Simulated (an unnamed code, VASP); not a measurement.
BaMg3H4: VASP beside the unnamed code

The input INCAR:

```
SYSTEM = BaMg3H4
PREC     = Accurate       ! precision mode
ENCUT    = 600            ! plane-wave cutoff, eV
EDIFF    = 1E-6           ! SCF threshold, eV
ISMEAR   = 0              ! smearing method
SIGMA    = 0.1            ! smearing width, eV
LREAL    = .FALSE.        ! projectors in reciprocal space
LASPH    = .TRUE.         ! aspherical terms in the spheres
NELM     = 60             ! most SCF steps
ALGO     = Normal         ! electronic algorithm
ISIF     = 3              ! what is computed and relaxed
LWAVE    = .FALSE.        ! write WAVECAR
LCHARG   = .FALSE.        ! write CHGCAR
GGA      = PE             ! functional
IBRION   = 2              ! ionic algorithm
NSW      = 90             ! ionic steps
EDIFFG   = -0.04          ! ionic threshold
```

Contents of KPOINTS:

```
Automatic mesh
0
G
  6 6 1
  0 0 0
```

Contents of POSCAR:

```
BaMg3H4
1.0
    4.7143121400      0.0000000000      0.0000000000
   -2.3571560700      4.0827140800      0.0000000000
    0.0000000000      0.0000000000     15.7690884400
Ba Mg H
1 3 4
Direct
    0.0000000000      0.0000000000      0.6487429900
    0.0000000000      0.0000000000      0.1726684700
    0.3333333300      0.6666666700      0.3868260500
    0.6666666700      0.3333333300      0.9585108900
    0.0000000000      0.0000000000      0.0000000000
    0.3333333300      0.6666666700      0.2141575800
    0.0000000000      0.0000000000      0.4283151500
    0.6666666700      0.3333333300      0.7858424200
```

Input for the unnamed code:

```yaml
crystal:
  lattice:
    - [4.71431214, 0.0, 0.0]
    - [-2.35715607, 4.08271408, 0.0]
    - [0.0, 0.0, 15.76908844]
  atoms:
    - { symbol: Ba, position: [0.0, 0.0, 0.64874299] }
    - { symbol: Mg, position: [0.0, 0.0, 0.17266847] }
    - { symbol: Mg, position: [0.33333333, 0.66666667, 0.38682605] }
    - { symbol: Mg, position: [0.66666667, 0.33333333, 0.95851089] }
    - { symbol: H, position: [0.0, 0.0, 0.0] }
    - { symbol: H, position: [0.33333333, 0.66666667, 0.21415758] }
    - { symbol: H, position: [0.0, 0.0, 0.42831515] }
    - { symbol: H, position: [0.66666667, 0.33333333, 0.78584242] }
basis:
  ecutwfc: 420
kpoints:
  mp_grid: { grid: [6, 6, 1] }
hamiltonian:
  xc: pbe
scf:
  occupations: { method: gaussian, width: 0.1 }
  lower_state_search: "off"
output:
  forces: true
  stress: true
  eigenvalues: true
relax:
  adjacent_minimum: "off"
  f_tol: 0.04
  max_steps: 70
  cell: { stress_tol: 0.4 }
```

Alike in both runs: task relaxation of cell and atoms; functional PBE; k mesh 6 × 6 × 1; occupations gaussian, width 0.1 eV; no spin polarisation.

```csv
,VASP,unnamed code
version,VASP 6.6.1,unnamed code
potentials or method,"VASP PAW PBE potentials, release 64 (Ba_sv, Mg, H), cutoff 600 eV","scalar-relativistic, plane waves, PAW"
valence electrons in the cell,20,44
```

```csv
,VASP,unnamed code,unnamed code less VASP
"gap on the k mesh at the Fermi level, each at its own relaxed structure (eV)",none,none,-
relaxed volume (Å³/atom),17.21,17.07,-0.141
relaxed cell length with the largest relative difference (Å),10.209,10.025,-0.1839
```

A gap of «none» marks a metal or a gap that the smearing closes. VASP's potentials hold 20 valence electrons a cell and the unnamed code's 44, so a difference there can come from the potentials and not from the codes.

The k mesh is coarse, so the values compare programs but aren't converged. Neither program's run includes spin-orbit coupling. Noted on VASP's run: the volume moved by over 15 %.

Time and hardware:

- unnamed code: 96 s of wall time on 1 thread of an Intel Xeon at 2.7 GHz, started by `dft run input.yaml --threads 1 --pin off --max-ram 2560MiB --backend cpu --events-out ev --progress --plain --runs-dir out`.

Each run was timed once on a shared host, so it is rough. The unnamed code's time covers its whole relaxation, of 13 steps. The unnamed code was a development build.
